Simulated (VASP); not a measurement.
**GaN: single point with r2SCAN**

Crystal: GaN.

```xyz
8
Lattice="4.6144 -0.1859 0.0146 0.1859 -4.4745 0.0994 -0.0146 0.0994 -4.5902" Properties=species:S:1:pos:R:3 pbc="T T T"
Ga    0.0576   -2.3666   -1.9415
Ga    2.2407   -0.1429   -2.2695
Ga    2.3952   -2.3876    0.0090
Ga   -0.1103    0.3898   -0.1434
N     3.4697   -3.4867   -3.3229
N     1.1815   -0.8552   -3.4751
N     1.5274   -3.5664   -1.1868
N     3.5951   -1.2673   -1.0982
```

This cell differs from its parent crystal: atoms moved at random and the cell strained at random.

```json
{"Program": "VASP 6.6.1", "Task": "single point", "Functional": "r2SCAN", "Potentials or basis": "VASP PAW PBE potentials, release 64 (Ga_d, N)", "Cutoff": "520 eV", "k mesh": "6 × 6 × 6", "Occupations": "gaussian, width 0.2 eV", "Spin": "no spin polarisation", "Dipole correction": "no", "Further INCAR settings": "ALGO = Normal; EDIFF = 1e-07; NBANDS = 46"}
```

The pressure is 3.5 GPa. The largest force is 7.572 eV/Å.

Forces in eV/Å, atoms in the order of the input:
```
Ga   0.887  1.853 -4.470
Ga   4.100 -3.205 -2.027
Ga   0.226  2.516  2.527
Ga   0.864 -4.571  2.600
N    1.686  2.017 -0.254
N   -2.097 -4.155 -2.336
N   -4.567  4.915  3.509
N   -1.099  0.630  0.450
```

Stress tensor (GPa, compression positive):
```
 3.52 10.43 -4.00
10.43  2.17 11.93
-4.00 11.93  4.83
```

Levels at points of the mesh, in eV from the Fermi level:
| k point | band 34 | band 35 | band 36 | band 37 | band 38 | band 39 |
| --- | --- | --- | --- | --- | --- | --- |
| (0.00, 0.00, 0.00) | -1.15 | -0.67 | -0.59 | -0.04 | 1.48 | 2.94 |
| (0.50, 0.00, 0.00) | -2.12 | -1.51 | -1.32 | 1.91 | 3.47 | 4.94 |
| (0.00, 0.50, 0.00) | -2.77 | -1.56 | -1.04 | 2.20 | 4.02 | 5.05 |
| (0.50, 0.50, 0.00) | -2.03 | -1.14 | -0.42 | 3.00 | 4.75 | 5.32 |
| (0.00, 0.00, 0.50) | -2.32 | -1.62 | -0.64 | 1.75 | 3.46 | 4.24 |
| (0.50, 0.00, 0.50) | -2.19 | -1.37 | -0.75 | 2.71 | 4.23 | 5.18 |
| (0.00, 0.50, 0.50) | -1.62 | -1.37 | -0.88 | 3.46 | 4.31 | 4.74 |
| (0.50, 0.50, 0.50) | -1.19 | -0.99 | -0.20 | 2.12 | 3.45 | 3.77 |

Run time: 12 min on 1 thread of Intel(R) Xeon(R) 6975P-C (Granite Rapids) (shared host), peak memory 0.46 GiB.

Caveat: the cell differs from its parent crystal (atoms moved at random and the cell strained at random); the PAW data sets were made with another functional, which shifts forces and pressure a little.
